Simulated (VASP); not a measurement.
# Hf2ZrS6 (P-3m1) in VASP: notebook

The runs below take Hf2ZrS6 through single point, with PBE.

Everything below comes from runs of VASP 6.6.1. Logs are shortened: lines on timing, memory, paths and dates and some standing lists are left out, and cuts for length are marked.

### Step 1. The cell of the first run

It takes space group P-3m1 (No. 164, trigonal). Conventional cell: a = 3.577 Å, b = 3.577 Å, c = 17.854 Å, α = 90.00°, β = 90.00°, γ = 120.00°. Zr (site symmetry -3m) has 6 S at 2.50 Å within 3.3 Å. Within 3.3 Å of Hf (site symmetry 3m) lie 6 S at 2.50 Å. Within 3.3 Å of S (site symmetry 3m) lie 3 Hf at 2.50 Å. S (site symmetry 3m) has 3 Zr at 2.50 Å within 3.3 Å. S (site symmetry 3m) has 3 Hf at 2.50 Å within 3.3 Å.

### Step 2. Single point, PBE

Contents of INCAR:

```
PREC = Accurate
ENCUT = 520
EDIFF = 1E-7
ISMEAR = 0
SIGMA = 0.1
LREAL = F
LASPH = T
NELM = 60
ALGO = Normal
ISIF = 2
LWAVE = F
LCHARG = F
GGA = PE
NBANDS = 44
```

Contents of KPOINTS:

```
Automatic mesh
0
Gamma
  6 6 1
```

Contents of POSCAR:

```
Hf2ZrS6
1.0
    3.5770468100      0.0000000000      0.0000000000
   -1.7885234100      3.0978134100      0.0000000000
    0.0000000000      0.0000000000     17.8541448300
Zr Hf S
1 2 6
Direct
    0.0000000000      0.0000000000      0.5000000000
    0.0000000000      0.0000000000      0.8333333300
    0.0000000000      0.0000000000      0.1666666700
    0.6666666700      0.3333333300      0.0879840300
    0.6666666700      0.3333333300      0.4213173600
    0.6666666700      0.3333333300      0.7546506900
    0.3333333300      0.6666666700      0.9120159700
    0.3333333300      0.6666666700      0.2453493100
    0.3333333300      0.6666666700      0.5786826400
```

Potentials or basis: VASP PAW PBE potentials, release 64 (Zr_sv, Hf_pv, S).

Command:

```sh
$ cat potpaw_PBE.64/Zr_sv/POTCAR potpaw_PBE.64/Hf_pv/POTCAR potpaw_PBE.64/S/POTCAR > POTCAR
$ mpirun -np 1 vasp_std > vasp.out
```

OUTCAR:

```text
PREC = Accurate
   ENCUT = 520
   EDIFF = 1E-7
   ISMEAR = 0
   LREAL = F
   LASPH = T
   NELM = 60
   ISIF = 2
   GGA = PE

 ion  position               nearest neighbor table
   1  0.000  0.000  0.500-   5 2.50   9 2.50   5 2.50   9 2.50   5 2.50   9 2.50
   2  0.000  0.000  0.833-   7 2.50   6 2.50   7 2.50   6 2.50   7 2.50   6 2.50
   3  0.000  0.000  0.167-   4 2.50   8 2.50   4 2.50   8 2.50   4 2.50   8 2.50
   4  0.667  0.333  0.088-   3 2.50   3 2.50   3 2.50
   5  0.667  0.333  0.421-   1 2.50   1 2.50   1 2.50
   6  0.667  0.333  0.755-   2 2.50   2 2.50   2 2.50
   7  0.333  0.667  0.912-   2 2.50   2 2.50   2 2.50
   8  0.333  0.667  0.245-   3 2.50   3 2.50   3 2.50
   9  0.333  0.667  0.579-   1 2.50   1 2.50   1 2.50

  LATTYP: Found a hexagonal cell.
 ALAT       =     3.5770468100
 C/A-ratio  =     4.9913086908

  Lattice vectors:

 A1 = (   3.5770468100,   0.0000000000,   0.0000000000)
 A2 = (  -1.7885234100,   3.0978134100,   0.0000000000)
 A3 = (   0.0000000000,   0.0000000000,  17.8541448300)

Analysis of symmetry for initial positions (statically):
=====================================================================
 Subroutine PRICEL returns:
 Original cell was already a primitive cell.

 Routine SETGRP: Setting up the symmetry group for a
 hexagonal supercell.

 Subroutine GETGRP returns: Found 12 space group operations
 (whereof 12 operations were pure point group operations)
 out of a pool of 24 trial point group operations.

The static configuration has the point symmetry D_3d.

Analysis of symmetry for dynamics (positions and initial velocities):
=====================================================================
 Subroutine PRICEL returns:
 Original cell was already a primitive cell.

 Routine SETGRP: Setting up the symmetry group for a
 hexagonal supercell.

 Subroutine GETGRP returns: Found 12 space group operations
 (whereof 12 operations were pure point group operations)
 out of a pool of 24 trial point group operations.

The dynamic configuration has the point symmetry D_3d.

 Subroutine INISYM returns: Found 12 space group operations
 (whereof 12 operations are pure point group operations),
 and found     1 'primitive' translations

----------------------------------------------------------------------------------------

                                     Primitive cell

  volume of cell :     197.8422

  direct lattice vectors                    reciprocal lattice vectors
     3.577046810  0.000000000  0.000000000     0.279560222  0.161404170  0.000000000
    -1.788523410  3.097813410  0.000000000     0.000000000  0.322808339  0.000000000
     0.000000000  0.000000000 17.854144830     0.000000000  0.000000000  0.056009403

  length of vectors
     3.577046810  3.577046814 17.854144830     0.322808339  0.322808339  0.056009403

  position of ions in fractional coordinates (direct lattice)
     0.000000000  0.000000000  0.500000000
     0.000000000  0.000000000  0.833333330
     0.000000000  0.000000000  0.166666670
     0.666666670  0.333333330  0.087984030
     0.666666670  0.333333330  0.421317360
     0.666666670  0.333333330  0.754650690
     0.333333330  0.666666670  0.912015970
     0.333333330  0.666666670  0.245349310
     0.333333330  0.666666670  0.578682640

  ion indices of the primitive-cell ions
   primitive index   ion index
                 1           1
                 2           2
                 3           3
                 4           4
                 5           5
                 6           6
                 7           7
                 8           8
                 9           9

----------------------------------------------------------------------------------------

 KPOINTS: Automatic mesh

Automatic generation of k-mesh.
 Grid dimensions read from file:
 generate k-points for:    6    6    1

 Generating k-lattice:

  Cartesian coordinates                     Fractional coordinates (reciprocal lattice)
     0.046593370  0.026900695  0.000000000     0.166666667  0.000000000  0.000000000
     0.000000000  0.053801390  0.000000000     0.000000000  0.166666667  0.000000000
     0.000000000  0.000000000  0.056009403     0.000000000  0.000000000  1.000000000

  Length of vectors
     0.053801390  0.053801390  0.056009403

  Shift w.r.t. Gamma in fractional coordinates (k-lattice)
     0.000000000  0.000000000  0.000000000

 Subroutine IBZKPT returns following result:
 ===========================================

 Found      7 irreducible k-points:

 Following reciprocal coordinates:
            Coordinates               Weight
  0.000000  0.000000  0.000000      1.000000
  0.166667 -0.000000  0.000000      6.000000
  0.333333  0.000000  0.000000      6.000000
  0.500000  0.000000  0.000000      3.000000
  0.166667  0.166667  0.000000      6.000000
  0.333333  0.166667  0.000000     12.000000
  0.333333  0.333333  0.000000      2.000000
   k-points           NKPTS =      7   k-points in BZ     NKDIM =      7   number of bands    NBANDS=     44
   number of dos      NEDOS =    301   number of ions     NIONS =      9
   total plane-waves  NPLWV = 109760
   dimension x,y,z NGX =    28 NGY =   28 NGZ =  140
   dimension x,y,z NGXF=    56 NGYF=   56 NGZF=  280
   ions per type =               1   2   6
   NGX,Y,Z   is equivalent  to a cutoff of  13.01, 13.01, 13.04 a.u.
   NGXF,Y,Z  is equivalent  to a cutoff of  26.03, 26.03, 26.07 a.u.
 SYSTEM =  unknown system
   PREC   = accura    normal or accurate (medium, high low for compatibility)
   ISTART =      0    job   : 0-new  1-cont  2-samecut
   ICHARG =      2    charge: 1-file 2-atom 10-const
   ISPIN  =      1    spin polarized calculation?
   LNONCOLLINEAR =      F non collinear calculations
   LSORBIT =      F    spin-orbit coupling
   LASPH  =      T    aspherical Exc in radial PAW
   ENCUT  =  520.0 eV  38.22 Ry    6.18 a.u.   6.65  6.65 33.20*2*pi/ulx,y,z
   NELM   =     60;   NELMIN=  2; NELMDL= -5     # of ELM steps
   EDIFF  = 0.1E-06   stopping-criterion for ELM
   LREAL  =      F    real-space projection
   EDIFFG = 0.1E-05   stopping-criterion for IOM
   NSW    =      0    number of steps for IOM
   IBRION =     -1    ionic relax: 0-MD 1-quasi-New 2-CG
   NFREE  =      0    steps in history (QN), initial steepest desc. (CG)
   ISIF   =      2    stress and relaxation
   ISYM   =      2    0-nonsym 1-usesym 2-fastsym
   POTIM  = 0.5000    time-step for ionic-motion
   TEBEG  =    0.0;   TEEND  =   0.0 temperature during run
   PSTRESS=    0.0 pullay stress
   NELECT =      68.0000    total number of electrons
   NUPDOWN=      -1.0000    fix difference up-down
   EMIN   =  10.00;   EMAX   =-10.00  energy-range for DOS
   EFERMI =   0.00;   METHOD = LEGACY
   ISMEAR =     0;   SIGMA  =   0.10  broadening in eV -4-tet -1-fermi 0-gaus
   EFERMI_NEDOS =   21; number of points for ismear=-14 and -15
   IALGO  =     38    algorithm
   IMIX   =      4    mixing-type and parameters
     AMIX     =   0.40;   BMIX     =  1.00
     AMIX_MAG =   1.60;   BMIX_MAG =  1.00
  volume/ion in A,a.u.               =      21.98       148.35
  Fermi-wavevector in a.u.,A,eV,Ry     =   1.146757  2.167057 17.892371  1.315052
  Thomas-Fermi vector in A             =   2.283440
   LORBIT       =      0    0 simple, 1 ext, 2 COOP (PROOUT), +10 PAW based schemes
   GGA     = PE    functional components
   LHFCALC =     F    Hartree Fock is set to
   AEXX    =    0.0000 exact exchange contribution
   IVDW    =     0    specifies the selected vdW correction
   LEPSILON=     F    determine dielectric tensor
   LRPA    =     F    only Hartree local field effects (RPA)
 non-spin polarized calculation
 Gauss-broadening in eV      SIGMA  =   0.10
  energy-cutoff  :      520.00
  volume of cell :      197.84
 maximum number of plane-waves:      5383
 NGX is ok and might be reduce to    28

 number of electron      68.0000001 magnetization

 Free energy of the ion-electron system (eV)
  ---------------------------------------------------
  ext. energy  EPLUGINS =         0.00000000
  ---------------------------------------------------
  free energy    TOTEN  =       -66.86376825 eV

  energy without entropy =      -66.86376825  energy(sigma->0) =      -66.86376825

 E-fermi :   4.3223     XC(G=0):  -9.6517

 val. band max:        3.8271036308   @ k =   0.0000   0.0000   0.0000
 cond. band min:       4.9167170827   @ k =   0.5000   0.0000   0.0000
 fundamental gap:      1.0896134519
 Fermi energy:         4.3223087631

 k-point     1 :       0.0000    0.0000    0.0000
  band No.  band energies     occupation
      1     -44.8058      2.00000
      2     -26.7106      2.00000
      3     -26.7105      2.00000
      4     -26.5731      2.00000
      5     -26.5731      2.00000
      6     -26.5731      2.00000
[... 36 lines left out ...]
     43       6.8878      0.00000
     44       9.3864      0.00000

 k-point     2 :       0.1667   -0.0000    0.0000
  band No.  band energies     occupation
      1     -44.7988      2.00000
      2     -26.6988      2.00000
      3     -26.6987      2.00000
      4     -26.6335      2.00000
      5     -26.6335      2.00000
      6     -26.5865      2.00000
[... 36 lines left out ...]
     43       7.5141      0.00000
     44       8.6657      0.00000

 k-point     3 :       0.3333    0.0000    0.0000
  band No.  band energies     occupation
      1     -44.7847      2.00000
      2     -26.7523      2.00000
      3     -26.7523      2.00000
      4     -26.6743      2.00000
      5     -26.6742      2.00000
      6     -26.6132      2.00000
[... 36 lines left out ...]
     43       8.0340      0.00000
     44       9.3401      0.00000

 k-point     4 :       0.5000    0.0000    0.0000
  band No.  band energies     occupation
      1     -44.7776      2.00000
      2     -26.8101      2.00000
      3     -26.8101      2.00000
      4     -26.6623      2.00000
      5     -26.6623      2.00000
      6     -26.6264      2.00000
[... 36 lines left out ...]
     43       8.1407      0.00000
     44       9.7734      0.00000

 k-point     5 :       0.1667    0.1667    0.0000
  band No.  band energies     occupation
      1     -44.7882      2.00000
      2     -26.7112      2.00000
      3     -26.7111      2.00000
      4     -26.6811      2.00000
      5     -26.6810      2.00000
      6     -26.6179      2.00000
[... 36 lines left out ...]
     43       8.1442      0.00000
     44       8.7019      0.00000

 k-point     6 :       0.3333    0.1667    0.0000
  band No.  band energies     occupation
      1     -44.7776      2.00000
      2     -26.7794      2.00000
      3     -26.7794      2.00000
      4     -26.6638      2.00000
      5     -26.6638      2.00000
      6     -26.6567      2.00000
[... 36 lines left out ...]
     43       8.0795      0.00000
     44       9.0708      0.00000

 k-point     7 :       0.3333    0.3333    0.0000
  band No.  band energies     occupation
      1     -44.7741      2.00000
      2     -26.7368      2.00000
      3     -26.7368      2.00000
      4     -26.7368      2.00000
      5     -26.7368      2.00000
      6     -26.6568      2.00000
[... 36 lines left out ...]
     43       7.6815      0.00000
     44       9.4704      0.00000

------------------------ aborting loop because EDIFF is reached ----------------------------------------

  FORCE on cell =-STRESS in cart. coord.  units (eV):
  Direction    XX          YY          ZZ          XY          YZ          ZX
  --------------------------------------------------------------------------------------
  -------------------------------------------------------------------------------------
  Total        9.9938754      9.9938754      9.2769487     -0.0000000      0.0000000     -0.0000000
  in kB       80.9329894     80.9329895     75.1271311     -0.0000001      0.0000000     -0.0000000
  external PRESSURE =      78.9977033 kB  Pullay stress =       0.0000000 kB

 VOLUME and BASIS-vectors are now :
 -----------------------------------------------------------------------------
  energy-cutoff  :      520.00
  volume of cell :      197.84
      direct lattice vectors                 reciprocal lattice vectors
     3.577046810  0.000000000  0.000000000     0.279560222  0.161404170  0.000000000
    -1.788523410  3.097813410  0.000000000     0.000000000  0.322808339  0.000000000
     0.000000000  0.000000000 17.854144830     0.000000000  0.000000000  0.056009403

 POSITION                                       TOTAL-FORCE (eV/Angst)
 -----------------------------------------------------------------------------------
      0.00000      0.00000      8.92707        -0.000000      0.000000      0.000000
      0.00000      0.00000     14.87845        -0.000000      0.000000     -0.000703
      0.00000      0.00000      2.97569        -0.000000     -0.000000      0.000703
      1.78852      1.03260      1.57088        -0.000000      0.000000     -0.828592
      1.78852      1.03260      7.52226        -0.000000      0.000000     -1.114126
      1.78852      1.03260     13.47364        -0.000000      0.000000     -0.833922
     -0.00000      2.06521     16.28327         0.000000     -0.000000      0.828592
     -0.00000      2.06521      4.38050         0.000000      0.000000      0.833922
     -0.00000      2.06521     10.33188         0.000000      0.000000      1.114126
 -----------------------------------------------------------------------------------
    total drift:                               -0.000000      0.000000      0.000000

  FREE ENERGIE OF THE ION-ELECTRON SYSTEM (eV)
  ---------------------------------------------------
  free  energy   TOTEN  =       -66.8637682504 eV

  energy  without entropy=      -66.8637682504  energy(sigma->0) =      -66.86376825
```

Wall time 1.8 min (1 thread of Intel Xeon Platinum 8259CL at 2.50GHz (Skylake/Cascade Lake), shared host); peak memory 0.34 GiB.

What came out:

```
Free energy            : -66.8638 eV
Pressure               : 7.9 GPa
Largest force          : 1.114 eV/Å
Band gap on the k mesh : 1.09 eV (least direct gap 1.66 eV)
```

Forces in eV/Å, atoms in the order of the input:
```
Zr   0.000  0.000  0.000
Hf   0.000  0.000 -0.001
Hf   0.000  0.000  0.001
S    0.000  0.000 -0.829
S    0.000  0.000 -1.114
S    0.000  0.000 -0.834
S    0.000  0.000  0.829
S    0.000  0.000  0.834
S    0.000  0.000  1.114
```

Stress tensor (GPa, compression positive):
```
8.09 0.00 0.00
0.00 8.09 0.00
0.00 0.00 7.51
```

Levels at points of the mesh, in eV from the valence-band top:
```tsv
k point	band 31	band 32	band 33	band 34	band 35	band 36	band 37	band 38
(0.00, 0.00, 0.00)	-0.07	-0.07	0.00	0.00	1.66	1.66	2.01	2.01
(0.50, 0.00, 0.00)	-1.15	-1.11	-1.08	-0.99	1.09	1.20	1.30	3.62
```

Caveat: the cell stands under pressure; spin-orbit coupling is left out, which moves the levels of the heavy elements; this functional lacks dispersion, which binds layers or chains, so the pressure and a relaxed spacing across them are unreliable; forces of over 1 eV/Å act on the atoms, so gaps and moduli don't describe the material at rest. A k mesh can miss the band edges.

[end of part 1 of 2]
